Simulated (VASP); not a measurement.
# In3OF (Pm-3m) in VASP: single point with PBEsol

Aim: the single point of In3OF with PBEsol.

Everything below comes from runs of VASP 6.6.1. Logs are shortened: lines on timing, memory, paths and dates and some standing lists are left out, and cuts for length are marked.

**1. The cell of the first run**

It takes space group Pm-3m (No. 221, cubic). Conventional cell: a = 4.778 Å, b = 4.778 Å, c = 4.778 Å, α = 90.00°, β = 90.00°, γ = 90.00°. F (site symmetry m-3m) has 12 In at 3.38 Å and 8 O at 4.14 Å within 4.4 Å. Within 3.2 Å of O (site symmetry m-3m) lie 6 In at 2.39 Å. In (site symmetry 4/mmm) has 2 O at 2.39 Å within 3.2 Å.

**2. Single point, PBEsol**

File INCAR:

```
  ALGO = Normal
  EDIFF = 1E-6
  ENCUT = 520
  GGA = PS
  ISIF = 2
  ISMEAR = -1
  LASPH = True
  LCHARG = False
  LREAL = False
  LWAVE = False
  NBANDS = 34
  NELM = 80
  PREC = Accurate
  SIGMA = 0.15
```

File KPOINTS:

```
k-points
0
Gamma
  8 8 8
```

File POSCAR:

```
In3OF
1.0
    4.7779000000      0.0000000000      0.0000000000
    0.0000000000      4.7779000000      0.0000000000
    0.0000000000      0.0000000000      4.7779000000
F O In
1 1 3
Direct
    0.0000000000      0.0000000000      0.0000000000
    0.5000000000      0.5000000000      0.5000000000
    0.5000000000      0.5000000000      0.0000000000
    0.5000000000      0.0000000000      0.5000000000
    0.0000000000      0.5000000000      0.5000000000
```

Potentials or basis: VASP PAW PBE potentials, release 64 (F, O, In_d).

Launch:

```sh
$ cat potpaw_PBE.64/F/POTCAR potpaw_PBE.64/O/POTCAR potpaw_PBE.64/In_d/POTCAR > POTCAR
$ mpirun -np 1 vasp_std > vasp.out
```

OUTCAR:

```text
EDIFF = 1E-6
   ENCUT = 520
   GGA = PS
   ISIF = 2
   ISMEAR = -1
   LASPH = True
   LREAL = False
   NELM = 80
   PREC = Accurate

 ion  position               nearest neighbor table
   1  0.000  0.000  0.000-
   2  0.500  0.500  0.500-   3 2.39   4 2.39   5 2.39   3 2.39   4 2.39   5 2.39
   3  0.500  0.500  0.000-   2 2.39   2 2.39   5 3.38   4 3.38   4 3.38   5 3.38   4 3.38   4 3.38
                             5 3.38   5 3.38
   4  0.500  0.000  0.500-   2 2.39   2 2.39   5 3.38   3 3.38   3 3.38   3 3.38   5 3.38   3 3.38
                             5 3.38   5 3.38
   5  0.000  0.500  0.500-   2 2.39   2 2.39   4 3.38   3 3.38   4 3.38   3 3.38   3 3.38   4 3.38
                             3 3.38   4 3.38

  LATTYP: Found a simple cubic cell.
 ALAT       =     4.7779000000

  Lattice vectors:

 A1 = (   4.7779000000,   0.0000000000,   0.0000000000)
 A2 = (   0.0000000000,   4.7779000000,   0.0000000000)
 A3 = (   0.0000000000,   0.0000000000,   4.7779000000)

Analysis of symmetry for initial positions (statically):
=====================================================================
 Subroutine PRICEL returns:
 Original cell was already a primitive cell.

 Routine SETGRP: Setting up the symmetry group for a
 simple cubic supercell.

 Subroutine GETGRP returns: Found 48 space group operations
 (whereof 48 operations were pure point group operations)
 out of a pool of 48 trial point group operations.

The static configuration has the point symmetry O_h .

Analysis of symmetry for dynamics (positions and initial velocities):
=====================================================================
 Subroutine PRICEL returns:
 Original cell was already a primitive cell.

 Routine SETGRP: Setting up the symmetry group for a
 simple cubic supercell.

 Subroutine GETGRP returns: Found 48 space group operations
 (whereof 48 operations were pure point group operations)
 out of a pool of 48 trial point group operations.

The dynamic configuration has the point symmetry O_h .

 Subroutine INISYM returns: Found 48 space group operations
 (whereof 48 operations are pure point group operations),
 and found     1 'primitive' translations

----------------------------------------------------------------------------------------

                                     Primitive cell

  volume of cell :     109.0715

  direct lattice vectors                    reciprocal lattice vectors
     4.777900000  0.000000000  0.000000000     0.209296971  0.000000000  0.000000000
     0.000000000  4.777900000  0.000000000     0.000000000  0.209296971  0.000000000
     0.000000000  0.000000000  4.777900000     0.000000000  0.000000000  0.209296971

  length of vectors
     4.777900000  4.777900000  4.777900000     0.209296971  0.209296971  0.209296971

  position of ions in fractional coordinates (direct lattice)
     0.000000000  0.000000000  0.000000000
     0.500000000  0.500000000  0.500000000
     0.500000000  0.500000000  0.000000000
     0.500000000  0.000000000  0.500000000
     0.000000000  0.500000000  0.500000000

  ion indices of the primitive-cell ions
   primitive index   ion index
                 1           1
                 2           2
                 3           3
                 4           4
                 5           5

----------------------------------------------------------------------------------------

 KPOINTS: k-points

Automatic generation of k-mesh.
 Grid dimensions read from file:
 generate k-points for:    8    8    8

 Generating k-lattice:

  Cartesian coordinates                     Fractional coordinates (reciprocal lattice)
     0.026162121  0.000000000  0.000000000     0.125000000  0.000000000  0.000000000
     0.000000000  0.026162121  0.000000000     0.000000000  0.125000000  0.000000000
     0.000000000  0.000000000  0.026162121     0.000000000  0.000000000  0.125000000

  Length of vectors
     0.026162121  0.026162121  0.026162121

  Shift w.r.t. Gamma in fractional coordinates (k-lattice)
     0.000000000  0.000000000  0.000000000

 Subroutine IBZKPT returns following result:
 ===========================================

 Found     35 irreducible k-points:

 Following reciprocal coordinates:
            Coordinates               Weight
  0.000000  0.000000  0.000000      1.000000
  0.125000  0.000000  0.000000      6.000000
  0.250000  0.000000  0.000000      6.000000
  0.375000  0.000000  0.000000      6.000000
  0.500000  0.000000  0.000000      3.000000
  0.125000  0.125000  0.000000     12.000000
[... 16 lines left out ...]
  0.375000  0.375000  0.125000     24.000000
  0.500000  0.375000  0.125000     24.000000
 [... further k-points ...]
   k-points           NKPTS =     35   k-points in BZ     NKDIM =     35   number of bands    NBANDS=     34
   number of dos      NEDOS =    301   number of ions     NIONS =      5
   total plane-waves  NPLWV =  46656
   dimension x,y,z NGX =    36 NGY =   36 NGZ =   36
   dimension x,y,z NGXF=    72 NGYF=   72 NGZF=   72
   ions per type =               1   1   3
   NGX,Y,Z   is equivalent  to a cutoff of  12.53, 12.53, 12.53 a.u.
   NGXF,Y,Z  is equivalent  to a cutoff of  25.05, 25.05, 25.05 a.u.
 SYSTEM =  unknown system
   PREC   = accura    normal or accurate (medium, high low for compatibility)
   ISTART =      0    job   : 0-new  1-cont  2-samecut
   ICHARG =      2    charge: 1-file 2-atom 10-const
   ISPIN  =      1    spin polarized calculation?
   LNONCOLLINEAR =      F non collinear calculations
   LSORBIT =      F    spin-orbit coupling
   LASPH  =      T    aspherical Exc in radial PAW
   ENCUT  =  520.0 eV  38.22 Ry    6.18 a.u.   8.88  8.88  8.88*2*pi/ulx,y,z
   NELM   =     80;   NELMIN=  2; NELMDL= -5     # of ELM steps
   EDIFF  = 0.1E-05   stopping-criterion for ELM
   LREAL  =      F    real-space projection
   EDIFFG = 0.1E-04   stopping-criterion for IOM
   NSW    =      0    number of steps for IOM
   IBRION =     -1    ionic relax: 0-MD 1-quasi-New 2-CG
   NFREE  =      0    steps in history (QN), initial steepest desc. (CG)
   ISIF   =      2    stress and relaxation
   ISYM   =      2    0-nonsym 1-usesym 2-fastsym
   POTIM  = 0.5000    time-step for ionic-motion
   TEBEG  =    0.0;   TEEND  =   0.0 temperature during run
   PSTRESS=    0.0 pullay stress
   NELECT =      52.0000    total number of electrons
   NUPDOWN=      -1.0000    fix difference up-down
   EMIN   =  10.00;   EMAX   =-10.00  energy-range for DOS
   EFERMI =   0.00;   METHOD = LEGACY
   ISMEAR =    -1;   SIGMA  =   0.15  broadening in eV -4-tet -1-fermi 0-gaus
   EFERMI_NEDOS =   21; number of points for ismear=-14 and -15
   IALGO  =     38    algorithm
   IMIX   =      4    mixing-type and parameters
     AMIX     =   0.40;   BMIX     =  1.00
     AMIX_MAG =   1.60;   BMIX_MAG =  1.00
  volume/ion in A,a.u.               =      21.81       147.21
  Fermi-wavevector in a.u.,A,eV,Ry     =   1.278907  2.416783 22.253724  1.635603
  Thomas-Fermi vector in A             =   2.411423
   LORBIT       =      0    0 simple, 1 ext, 2 COOP (PROOUT), +10 PAW based schemes
   GGA     = PS    functional components
   LHFCALC =     F    Hartree Fock is set to
   AEXX    =    0.0000 exact exchange contribution
   IVDW    =     0    specifies the selected vdW correction
   LEPSILON=     F    determine dielectric tensor
   LRPA    =     F    only Hartree local field effects (RPA)
 non-spin polarized calculation
  energy-cutoff  :      520.00
  volume of cell :      109.07
 maximum number of plane-waves:      3016
 NGX is ok and might be reduce to    36
   NGX = 17   NGY = 17   NGZ = 17

 number of electron      52.0000026 magnetization

 Free energy of the ion-electron system (eV)
  ---------------------------------------------------
  ext. energy  EPLUGINS =         0.00000000
  ---------------------------------------------------
  free energy    TOTEN  =       -18.55389275 eV

  energy without entropy =      -18.39572653  energy(sigma->0) =      -18.47480964

 E-fermi :   4.7555     XC(G=0):  -9.7354

 val. band max:        4.7448037415   @ k =   0.5000   0.5000   0.2500
 cond. band min:       4.7704561250   @ k =   0.5000   0.5000   0.3750
 fundamental gap:      0.0256523836
 Fermi energy:         4.7555463291

 k-point     1 :       0.0000    0.0000    0.0000
  band No.  band energies     occupation
      1     -16.3722      2.00000
      2     -13.9691      2.00000
      3      -9.6906      2.00000
      4      -9.6906      2.00000
      5      -9.6906      2.00000
      6      -9.6081      2.00000
[... 26 lines left out ...]
     33      13.1562      0.00000
     34      13.2295      0.00000

 k-point     2 :       0.1250    0.0000    0.0000
  band No.  band energies     occupation
      1     -16.3714      2.00000
      2     -13.9466      2.00000
      3      -9.6878      2.00000
      4      -9.6766      2.00000
      5      -9.6766      2.00000
      6      -9.6064      2.00000
[... 26 lines left out ...]
     33      13.1778      0.00000
     34      13.3552      0.00000

 k-point     3 :       0.2500    0.0000    0.0000
  band No.  band energies     occupation
      1     -16.3700      2.00000
      2     -13.8909      2.00000
      3      -9.6808      2.00000
      4      -9.6363      2.00000
      5      -9.6363      2.00000
      6      -9.6023      2.00000
[... 26 lines left out ...]
     33      12.5456      0.00000
     34      13.5387      0.00000

 k-point     4 :       0.3750    0.0000    0.0000
  band No.  band energies     occupation
      1     -16.3686      2.00000
      2     -13.8329      2.00000
      3      -9.6733      2.00000
      4      -9.5981      2.00000
      5      -9.5760      2.00000
      6      -9.5760      2.00000
[... 26 lines left out ...]
     33      11.2123      0.00000
     34      13.7389      0.00000

 k-point     5 :       0.5000    0.0000    0.0000
  band No.  band energies     occupation
      1     -16.3679      2.00000
      2     -13.8080      2.00000
      3      -9.6701      2.00000
      4      -9.5963      2.00000
      5      -9.5265      2.00000
      6      -9.5265      2.00000
[... 621 lines left out ...]
 k-point    22 :       0.5000    0.2500    0.1250
  band No.  band energies     occupation
      1     -16.3667      2.00000
      2     -13.6995      2.00000
      3      -9.6253      2.00000
      4      -9.6025      2.00000
      5      -9.5958      2.00000
      6      -9.5547      2.00000
[... 26 lines left out ...]
     33      11.2684      0.00000
     34      11.8812      0.00000

 k-point    23 :       0.3750    0.3750    0.1250
  band No.  band energies     occupation
      1     -16.3663      2.00000
      2     -13.6630      2.00000
      3      -9.6273      2.00000
      4      -9.6024      2.00000
      5      -9.6015      2.00000
      6      -9.5740      2.00000
[... 26 lines left out ...]
     33      11.6429      0.00000
     34      12.1069      0.00000

 k-point    24 :       0.5000    0.3750    0.1250
  band No.  band energies     occupation
      1     -16.3660      2.00000
      2     -13.6362      2.00000
      3      -9.6325      2.00000
      4      -9.6225      2.00000
      5      -9.5904      2.00000
      6      -9.5538      2.00000
[... 26 lines left out ...]
     33      11.8285      0.00000
     34      12.3350      0.00000

 [... further k-points ...]
[... 5 lines left out ...]
  --------------------------------------------------------------------------------------
  -------------------------------------------------------------------------------------
  Total        0.5684406      0.5684406      0.5684406      0.0000000      0.0000000      0.0000000
  in kB        8.3499622      8.3499622      8.3499622      0.0000000      0.0000000      0.0000000
  external PRESSURE =       8.3499622 kB  Pullay stress =       0.0000000 kB

 VOLUME and BASIS-vectors are now :
 -----------------------------------------------------------------------------
  energy-cutoff  :      520.00
  volume of cell :      109.07
      direct lattice vectors                 reciprocal lattice vectors
     4.777900000  0.000000000  0.000000000     0.209296971  0.000000000  0.000000000
     0.000000000  4.777900000  0.000000000     0.000000000  0.209296971  0.000000000
     0.000000000  0.000000000  4.777900000     0.000000000  0.000000000  0.209296971

 POSITION                                       TOTAL-FORCE (eV/Angst)
 -----------------------------------------------------------------------------------
      0.00000      0.00000      0.00000         0.000000      0.000000      0.000000
      2.38895      2.38895      2.38895         0.000000      0.000000      0.000000
      2.38895      2.38895      0.00000         0.000000      0.000000      0.000000
      2.38895      0.00000      2.38895         0.000000      0.000000      0.000000
      0.00000      2.38895      2.38895         0.000000      0.000000      0.000000
 -----------------------------------------------------------------------------------
    total drift:                                0.000000      0.000000      0.000000

  FREE ENERGIE OF THE ION-ELECTRON SYSTEM (eV)
  ---------------------------------------------------
  free  energy   TOTEN  =       -18.5538927540 eV

  energy  without entropy=      -18.3957265283  energy(sigma->0) =      -18.47480964
```

It took 2 min on 1 thread of AMD EPYC 7R13 (Zen 3), shared host; peak memory 0.23 GiB.

Results:

```
Free energy            : -18.5539 eV
Pressure               : 0.8 GPa
Band gap on the k mesh : zero (band 26 reaches 4.83 eV, above the bottom of band 27 at 4.74 eV)
```

Levels at points of the mesh, in eV from the Fermi level:
| k point | band 22 | band 23 | band 24 | band 25 | band 26 | band 27 | band 28 | band 29 | band 30 | band 31 |
| --- | --- | --- | --- | --- | --- | --- | --- | --- | --- | --- |
| (0.00, 0.00, 0.00) | -2.96 | -2.96 | -2.96 | -1.79 | -1.79 | 2.43 | 2.43 | 2.43 | 4.82 | 4.82 |
| (0.50, 0.00, 0.00) | -2.98 | -2.98 | -2.26 | -1.38 | -0.82 | 2.52 | 2.85 | 2.85 | 2.97 | 2.97 |
| (0.50, 0.50, 0.00) | -2.96 | -2.96 | -2.89 | -1.12 | -0.02 | -0.02 | 2.67 | 2.67 | 4.02 | 4.02 |
| (0.50, 0.50, 0.50) | -3.51 | -3.51 | 0.07 | 0.07 | 0.07 | 0.16 | 0.16 | 0.16 | 1.45 | 5.84 |

Caveat: the PAW data sets were made with another functional, which shifts forces and pressure a little; spin-orbit coupling is left out, which moves the levels of the heavy elements.
